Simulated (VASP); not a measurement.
Input of a VASP 6.6.1 run:

The input INCAR:

```
ALGO = Normal ; DIPOL = 0.5 0.5 0.500
EDIFF = 1E-6 ; ENCUT = 520
GGA = CA ; GGA_COMPAT = False
IDIPOL = 3 ; ISIF = 2
ISMEAR = 0 ; LASPH = True
LCHARG = False ; LDIPOL = True
LREAL = False ; LWAVE = False
NBANDS = 16 ; NELM = 120
NELMDL = -8 ; PREC = Accurate
SIGMA = 0.02
```

The input KPOINTS:

```
k-points
0
Gamma
  12 12 1
```

Contents of POSCAR:

```
GaN
1.0
    3.0390000000      0.0000000000      0.0000000000
   -1.5195000000      2.6318512021      0.0000000000
    0.0000000000      0.0000000000     28.0000000000
Ga N
1 1
Direct
    0.3333333333      0.6666666667      0.5000000000
    0.6666666667      0.3333333333      0.5000000000
```

Potentials or basis: VASP PAW LDA potentials, release 64 (Ga_d, N).

Command:

```bash
$ cat potpaw_LDA.64/Ga_d/POTCAR potpaw_LDA.64/N/POTCAR > POTCAR
$ mpirun -np 1 vasp_std > vasp.out
```

(1) Estimate the band gap on the k mesh.

Answers

(1) 2.86 eV.

Timing: the LDA single point behind this (2 atoms in its input) needed 1.7 min of wall time on one MPI rank of Intel Xeon (Emerald Rapids). The host was shared, so the time is rough.
